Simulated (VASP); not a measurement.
# AgS (F-43m) in VASP: a series of runs, part 2 of 3

VASP 6.6.1. Earlier steps stand in the parts before.

### 3 Single point, PBE

This run uses another cell than the first one, of 23.21 Å³/atom.

File INCAR:

```
SYSTEM = AgS
PREC     = Accurate       ! precision mode
ENCUT    = 500            ! plane-wave cutoff, eV
EDIFF    = 1E-6           ! SCF threshold, eV
ISMEAR   = -1             ! smearing method
SIGMA    = 0.15           ! smearing width, eV
LREAL    = .False.        ! projectors in reciprocal space
LASPH    = .True.         ! aspherical terms in the spheres
NELM     = 120            ! most SCF steps
ALGO     = Normal         ! electronic algorithm
ISIF     = 2              ! what is computed and relaxed
LWAVE    = .False.        ! write WAVECAR
LCHARG   = .False.        ! write CHGCAR
GGA      = PE             ! functional
NBANDS   = 16             ! bands
GGA_COMPAT= .False.
```

File KPOINTS:

```
regular mesh
0
Gamma
  12 12 12
  0 0 0
```

File POSCAR:

```
AgS
1.0
    0.0000000000      2.8525171468      2.8525171468
    2.8525171468      0.0000000000      2.8525171468
    2.8525171468      2.8525171468      0.0000000000
Ag S
1 1
Direct
    0.0000000000      0.0000000000      0.0000000000
    0.2500000000      0.2500000000      0.2500000000
```

Potentials or basis: VASP PAW PBE potentials, release 64 (Ag, S).

Launch:

```
$ cat potpaw_PBE.64/Ag/POTCAR potpaw_PBE.64/S/POTCAR > POTCAR
$ mpirun -np 1 vasp_std > vasp.out
```

OUTCAR:

```text
SYSTEM = AgS
   PREC = Accurate
   ENCUT = 500
   EDIFF = 1E-6
   ISMEAR = -1
   LREAL = .False.
   LASPH = .True.
   NELM = 120
   ISIF = 2
   GGA = PE

 ion  position               nearest neighbor table
   1  0.000  0.000  0.000-   2 2.47   2 2.47   2 2.47   2 2.47
   2  0.250  0.250  0.250-   1 2.47   1 2.47   1 2.47   1 2.47

  LATTYP: Found a face centered cubic cell.
 ALAT       =     5.7050342936

  Lattice vectors:

 A1 = (   0.0000000000,   2.8525171468,   2.8525171468)
 A2 = (   2.8525171468,   0.0000000000,   2.8525171468)
 A3 = (   2.8525171468,   2.8525171468,   0.0000000000)

Analysis of symmetry for initial positions (statically):
=====================================================================
 Subroutine PRICEL returns:
 Original cell was already a primitive cell.

 Routine SETGRP: Setting up the symmetry group for a
 face centered cubic supercell.

 Subroutine GETGRP returns: Found 24 space group operations
 (whereof 24 operations were pure point group operations)
 out of a pool of 48 trial point group operations.

The static configuration has the point symmetry T_d .

Analysis of symmetry for dynamics (positions and initial velocities):
=====================================================================
 Subroutine PRICEL returns:
 Original cell was already a primitive cell.

 Routine SETGRP: Setting up the symmetry group for a
 face centered cubic supercell.

 Subroutine GETGRP returns: Found 24 space group operations
 (whereof 24 operations were pure point group operations)
 out of a pool of 48 trial point group operations.

The dynamic configuration has the point symmetry T_d .

 Subroutine INISYM returns: Found 24 space group operations
 (whereof 24 operations are pure point group operations),
 and found     1 'primitive' translations

----------------------------------------------------------------------------------------

                                     Primitive cell

  volume of cell :      46.4210

  direct lattice vectors                    reciprocal lattice vectors
     0.000000000  2.852517147  2.852517147    -0.175283784  0.175283784  0.175283784
     2.852517147  0.000000000  2.852517147     0.175283784 -0.175283784  0.175283784
     2.852517147  2.852517147  0.000000000     0.175283784  0.175283784 -0.175283784

  length of vectors
     4.034068436  4.034068436  4.034068436     0.303600420  0.303600420  0.303600420

  position of ions in fractional coordinates (direct lattice)
     0.000000000  0.000000000  0.000000000
     0.250000000  0.250000000  0.250000000

  ion indices of the primitive-cell ions
   primitive index   ion index
                 1           1
                 2           2

----------------------------------------------------------------------------------------

 KPOINTS: regular mesh

Automatic generation of k-mesh.
 Grid dimensions read from file:
 generate k-points for:   12   12   12

 Generating k-lattice:

  Cartesian coordinates                     Fractional coordinates (reciprocal lattice)
    -0.014606982  0.014606982  0.014606982     0.083333333  0.000000000  0.000000000
     0.014606982 -0.014606982  0.014606982     0.000000000  0.083333333  0.000000000
     0.014606982  0.014606982 -0.014606982     0.000000000  0.000000000  0.083333333

  Length of vectors
     0.025300035  0.025300035  0.025300035

  Shift w.r.t. Gamma in fractional coordinates (k-lattice)
     0.000000000  0.000000000  0.000000000

 Subroutine IBZKPT returns following result:
 ===========================================

 Found     72 irreducible k-points:

 Following reciprocal coordinates:
            Coordinates               Weight
  0.000000  0.000000  0.000000      1.000000
  0.083333  0.000000  0.000000      8.000000
  0.166667  0.000000  0.000000      8.000000
  0.250000  0.000000  0.000000      8.000000
  0.333333  0.000000  0.000000      8.000000
  0.416667  0.000000  0.000000      8.000000
[... 16 lines left out ...]
  0.500000  0.166667  0.000000     24.000000
 -0.416667  0.166667  0.000000     24.000000
 [... further k-points ...]
   k-points           NKPTS =     72   k-points in BZ     NKDIM =     72   number of bands    NBANDS=     16
   number of dos      NEDOS =    301   number of ions     NIONS =      2
   total plane-waves  NPLWV =  27000
   dimension x,y,z NGX =    30 NGY =   30 NGZ =   30
   dimension x,y,z NGXF=    60 NGYF=   60 NGZF=   60
   ions per type =               1   1
   NGX,Y,Z   is equivalent  to a cutoff of  12.36, 12.36, 12.36 a.u.
   NGXF,Y,Z  is equivalent  to a cutoff of  24.73, 24.73, 24.73 a.u.
 SYSTEM =  AgS
   PREC   = accura    normal or accurate (medium, high low for compatibility)
   ISTART =      0    job   : 0-new  1-cont  2-samecut
   ICHARG =      2    charge: 1-file 2-atom 10-const
   ISPIN  =      1    spin polarized calculation?
   LNONCOLLINEAR =      F non collinear calculations
   LSORBIT =      F    spin-orbit coupling
   LASPH  =      T    aspherical Exc in radial PAW
   ENCUT  =  500.0 eV  36.75 Ry    6.06 a.u.   7.36  7.36  7.36*2*pi/ulx,y,z
   NELM   =    120;   NELMIN=  2; NELMDL= -5     # of ELM steps
   EDIFF  = 0.1E-05   stopping-criterion for ELM
   LREAL  =      F    real-space projection
   EDIFFG = 0.1E-04   stopping-criterion for IOM
   NSW    =      0    number of steps for IOM
   IBRION =     -1    ionic relax: 0-MD 1-quasi-New 2-CG
   NFREE  =      0    steps in history (QN), initial steepest desc. (CG)
   ISIF   =      2    stress and relaxation
   ISYM   =      2    0-nonsym 1-usesym 2-fastsym
   POTIM  = 0.5000    time-step for ionic-motion
   TEBEG  =    0.0;   TEEND  =   0.0 temperature during run
   PSTRESS=    0.0 pullay stress
   NELECT =      17.0000    total number of electrons
   NUPDOWN=      -1.0000    fix difference up-down
   EMIN   =  10.00;   EMAX   =-10.00  energy-range for DOS
   EFERMI =   0.00;   METHOD = LEGACY
   ISMEAR =    -1;   SIGMA  =   0.15  broadening in eV -4-tet -1-fermi 0-gaus
   EFERMI_NEDOS =   21; number of points for ismear=-14 and -15
   IALGO  =     38    algorithm
   IMIX   =      4    mixing-type and parameters
     AMIX     =   0.40;   BMIX     =  1.00
     AMIX_MAG =   1.60;   BMIX_MAG =  1.00
  volume/ion in A,a.u.               =      23.21       156.63
  Fermi-wavevector in a.u.,A,eV,Ry     =   1.171259  2.213358 18.665115  1.371847
  Thomas-Fermi vector in A             =   2.307705
   LORBIT       =      0    0 simple, 1 ext, 2 COOP (PROOUT), +10 PAW based schemes
   GGA     = PE    functional components
   LHFCALC =     F    Hartree Fock is set to
   AEXX    =    0.0000 exact exchange contribution
   IVDW    =     0    specifies the selected vdW correction
   LEPSILON=     F    determine dielectric tensor
   LRPA    =     F    only Hartree local field effects (RPA)
 non-spin polarized calculation
  energy-cutoff  :      500.00
  volume of cell :       46.42
 maximum number of plane-waves:      1243
 NGX is ok and might be reduce to    30
   NGX = 15   NGY = 15   NGZ = 15

 number of electron      17.0000001 magnetization

 Free energy of the ion-electron system (eV)
  ---------------------------------------------------
  ext. energy  EPLUGINS =         0.00000000
  ---------------------------------------------------
  free energy    TOTEN  =        -6.60823919 eV

  energy without entropy =       -6.48103606  energy(sigma->0) =       -6.54463762

 E-fermi :   3.4669     XC(G=0):  -9.4606

 val. band max:        3.4629658493   @ k =   0.4167   0.0833   0.0000
 cond. band min:       3.5044427809   @ k =   0.4167   0.0833   0.0000
 fundamental gap:      0.0414769316
 Fermi energy:         3.4669348107

 k-point     1 :       0.0000    0.0000    0.0000
  band No.  band energies     occupation
      1      -9.2378      2.00000
      2      -1.5056      2.00000
      3      -1.5056      2.00000
      4      -1.5056      2.00000
      5      -0.1212      2.00000
      6      -0.1212      2.00000
[... 8 lines left out ...]
     15      15.8881      0.00000
     16      16.6237      0.00000
[... 419 lines left out ...]
 k-point    24 :      -0.4167    0.1667    0.0000
  band No.  band energies     occupation
      1      -8.6909      2.00000
      2      -1.2596      2.00000
      3      -1.1498      2.00000
      4      -0.7005      2.00000
      5      -0.0735      2.00000
      6      -0.0424      2.00000
[... 8 lines left out ...]
     15      16.0746      0.00000
     16      17.1123      0.00000

 [... further k-points ...]

------------------------ aborting loop because EDIFF is reached ----------------------------------------

  FORCE on cell =-STRESS in cart. coord.  units (eV):
  Direction    XX          YY          ZZ          XY          YZ          ZX
  --------------------------------------------------------------------------------------
  -------------------------------------------------------------------------------------
  Total       -0.0285135     -0.0285135     -0.0285135      0.0000000      0.0000000     -0.0000000
  in kB       -0.9841178     -0.9841178     -0.9841178      0.0000000      0.0000000     -0.0000000
  external PRESSURE =      -0.9841178 kB  Pullay stress =       0.0000000 kB

 VOLUME and BASIS-vectors are now :
 -----------------------------------------------------------------------------
  energy-cutoff  :      500.00
  volume of cell :       46.42
      direct lattice vectors                 reciprocal lattice vectors
     0.000000000  2.852517147  2.852517147    -0.175283784  0.175283784  0.175283784
     2.852517147  0.000000000  2.852517147     0.175283784 -0.175283784  0.175283784
     2.852517147  2.852517147  0.000000000     0.175283784  0.175283784 -0.175283784

 POSITION                                       TOTAL-FORCE (eV/Angst)
 -----------------------------------------------------------------------------------
      0.00000      0.00000      0.00000         0.000000      0.000000      0.000000
      1.42626      1.42626      1.42626        -0.000000     -0.000000     -0.000000
 -----------------------------------------------------------------------------------
    total drift:                                0.000000      0.000000      0.000000

  FREE ENERGIE OF THE ION-ELECTRON SYSTEM (eV)
  ---------------------------------------------------
  free  energy   TOTEN  =        -6.6082391920 eV

  energy  without entropy=       -6.4810360569  energy(sigma->0) =       -6.54463762
```

It took 97 s on 1 thread of Intel Xeon 8259CL, shared host; peak memory 0.2 GiB.

What came out:

| Quantity | Value |
| --- | --- |
| Free energy | -6.6082 eV |
| Pressure | -0.1 GPa |
| Band gap on the k mesh | zero (an odd number of electrons rules out a gap without spin polarisation) |

Caveat: an odd number of electrons without spin polarisation forces a metal; a magnetic or distorted state may lie lower.

### 4 Single point, PBE

This run uses another cell than the first one, of 23.21 Å³/atom.

File INCAR:

```
PREC = Accurate ; ENCUT = 500
EDIFF = 1E-6 ; ISMEAR = -1
SIGMA = 0.15 ; LREAL = False
LASPH = True ; NELM = 120
ALGO = Normal ; ISIF = 2
LWAVE = False ; LCHARG = False
GGA = PE ; NBANDS = 16
GGA_COMPAT = False
```

File KPOINTS:

```
Automatic mesh
0
Gamma
  12 12 12
```

POSCAR is that of step 3.

Launch:

```
$ cat potpaw_PBE.64/Ag/POTCAR potpaw_PBE.64/S/POTCAR > POTCAR
$ mpirun -np 1 vasp_std > vasp.out
```

Wall time 98 s (1 thread of Intel Xeon 8259CL, shared host); peak memory 0.2 GiB.

It converged, with:

| Property | Result |
| --- | --- |
| Free energy | -6.6082 eV |
| Pressure | -0.1 GPa |
| Band gap on the k mesh | zero (an odd number of electrons rules out a gap without spin polarisation) |

Levels at points of the mesh, in eV from the Fermi level:
```csv
k point,band 5,band 6,band 7,band 8,band 9,band 10,band 11,band 12,band 13,band 14
"(0.00, 0.00, 0.00)",-3.59,-3.59,1.03,1.03,1.03,2.22,7.57,7.57,7.57,12.42
"(0.50, 0.00, 0.00)",-3.51,-3.51,-3.24,0.06,0.06,4.22,8.08,8.08,8.24,12.22
"(0.50, 0.50, 0.00)",-3.39,-3.36,-2.50,-1.38,-1.38,4.60,5.76,10.01,12.12,12.12
```

Caveat: an odd number of electrons without spin polarisation forces a metal; a magnetic or distorted state may lie lower.

### 5 Relaxation of cell and atoms, PBE

File INCAR:

```
ALGO     = Normal         # electronic algorithm
EDIFF    = 1E-7           # SCF threshold, eV
EDIFFG   = -0.005         # ionic threshold
ENCUT    = 500            # plane-wave cutoff, eV
GGA      = PE             # functional
GGA_COMPAT= False        
IBRION   = 2              # ionic algorithm
ISIF     = 3              # what is computed and relaxed
ISMEAR   = 0              # smearing method
LASPH    = True           # aspherical terms in the spheres
LCHARG   = False          # write CHGCAR
LREAL    = False          # projectors in reciprocal space
LWAVE    = False          # write WAVECAR
NELM     = 120            # most SCF steps
NELMIN   = 4            
NSW      = 100            # ionic steps
PREC     = Accurate       # precision mode
SIGMA    = 0.1            # smearing width, eV
```

File KPOINTS:

```
k-points
0
Gamma
  12 12 12
```

File POSCAR:

```
AgS
1.0
    0.0000000000      2.8479481078      2.8479481078
    2.8479481078      0.0000000000      2.8479481078
    2.8479481078      2.8479481078      0.0000000000
Ag S
1 1
Direct
    0.0000000000      0.0000000000      0.0000000000
    0.2500000000      0.2500000000      0.2500000000
```

Potentials or basis: VASP PAW PBE potentials, release 64 (Ag, S).

Launch:

```
$ cat potpaw_PBE.64/Ag/POTCAR potpaw_PBE.64/S/POTCAR > POTCAR
$ mpirun -np 1 vasp_std > vasp.out
```

OUTCAR:

```text
EDIFF = 1E-7
   EDIFFG = -0.005
   ENCUT = 500
   GGA = PE
   IBRION = 2
   ISIF = 3
   ISMEAR = 0
   LASPH = True
   LREAL = False
   NELM = 120
   NELMIN = 4
   NSW = 100
   PREC = Accurate

 ion  position               nearest neighbor table
   1  0.000  0.000  0.000-   2 2.47   2 2.47   2 2.47   2 2.47
   2  0.250  0.250  0.250-   1 2.47   1 2.47   1 2.47   1 2.47

  LATTYP: Found a face centered cubic cell.
 ALAT       =     5.6958962156

  Lattice vectors:

 A1 = (   0.0000000000,   2.8479481078,   2.8479481078)
 A2 = (   2.8479481078,   0.0000000000,   2.8479481078)
 A3 = (   2.8479481078,   2.8479481078,   0.0000000000)

Analysis of symmetry for initial positions (statically):
=====================================================================
 Subroutine PRICEL returns:
 Original cell was already a primitive cell.

 Routine SETGRP: Setting up the symmetry group for a
 face centered cubic supercell.

 Subroutine GETGRP returns: Found 24 space group operations
 (whereof 24 operations were pure point group operations)
 out of a pool of 48 trial point group operations.

[... 224 lines left out ...]
      6      -0.0758      2.00000
      7       4.5739      0.00000
      8       4.5739      0.00000
      9       4.5739      0.00000
     10       5.7671      0.00000
     11      11.1118      0.00000
     12      11.1118      0.00000
[... 331 lines left out ...]
 k-point    24 :      -0.4167    0.1667    0.0000
  band No.  band energies     occupation
      1      -8.6546      2.00000
      2      -1.2280      2.00000
      3      -1.1164      2.00000
      4      -0.6687      2.00000
      5      -0.0275      2.00000
      6       0.0031      2.00000
      7       0.4435      2.00000
      8       2.7675      2.00000
      9       3.3750      1.94235
     10       8.6681      0.00000
     11      10.5661      0.00000
     12      12.1324      0.00000

 [... further k-points ...]

------------------------ aborting loop because EDIFF is reached ----------------------------------------

  FORCE on cell =-STRESS in cart. coord.  units (eV):
  Direction    XX          YY          ZZ          XY          YZ          ZX
  --------------------------------------------------------------------------------------
  -------------------------------------------------------------------------------------
  Total        0.0063240      0.0063240      0.0063240     -0.0000000     -0.0000000      0.0000000
  in kB        0.2197506      0.2197506      0.2197506     -0.0000000     -0.0000000      0.0000000
  external PRESSURE =       0.2197506 kB  Pullay stress =       0.0000000 kB

 VOLUME and BASIS-vectors are now :
 -----------------------------------------------------------------------------
  energy-cutoff  :      500.00
  volume of cell :       46.11
      direct lattice vectors                 reciprocal lattice vectors
    -0.000000000  2.846088101  2.846088101    -0.175679734  0.175679734  0.175679734
     2.846088101  0.000000000  2.846088101     0.175679734 -0.175679734  0.175679734
     2.846088101  2.846088101 -0.000000000     0.175679734  0.175679734 -0.175679734

 POSITION                                       TOTAL-FORCE (eV/Angst)
 -----------------------------------------------------------------------------------
      5.69218      5.69218      5.69218        -0.000000     -0.000000     -0.000000
      1.42304      1.42304      1.42304         0.000000      0.000000      0.000000
 -----------------------------------------------------------------------------------
    total drift:                                0.000000      0.000000      0.000000

  FREE ENERGIE OF THE ION-ELECTRON SYSTEM (eV)
  ---------------------------------------------------
  free  energy   TOTEN  =        -6.5456667708 eV

  energy  without entropy=       -6.5359168100  energy(sigma->0) =       -6.54079179

 reached required accuracy - stopping structural energy minimisation
```

Run time: 1.9 min. Hardware: 1 thread of Intel Xeon 8259CL, shared host; peak memory 0.2 GiB.

Results:

```
Free energy                           : -6.5457 eV
Relaxed volume                        : 23.05 Å³/atom
Relaxed cell                          : a = 4.025 Å, b = 4.025 Å, c = 4.025 Å, α = 60.00°, β = 60.00°, γ = 60.00°
Space group after relaxing (to 0.1 Å) : F-43m (No. 216)
Energy gained by relaxing             : 0.0 meV/atom
Ionic steps                           : 2
Pressure after relaxing               : 0.0 GPa
Band gap on the k mesh                : zero (an odd number of electrons rules out a gap without spin polarisation)
```

Final structure:
```
Ag S
1.0
     0.00000    2.84609    2.84609
     2.84609    0.00000    2.84609
     2.84609    2.84609    0.00000
Ag S
1 1
Direct
  0.00000 0.00000 0.00000
  0.25000 0.25000 0.25000
```

Caveat: an odd number of electrons without spin polarisation forces a metal; a magnetic or distorted state may lie lower.

(Continued in part 3 of 3.)

The gap in the log of VASP goes by the Fermi energy; the results here count the filled bands.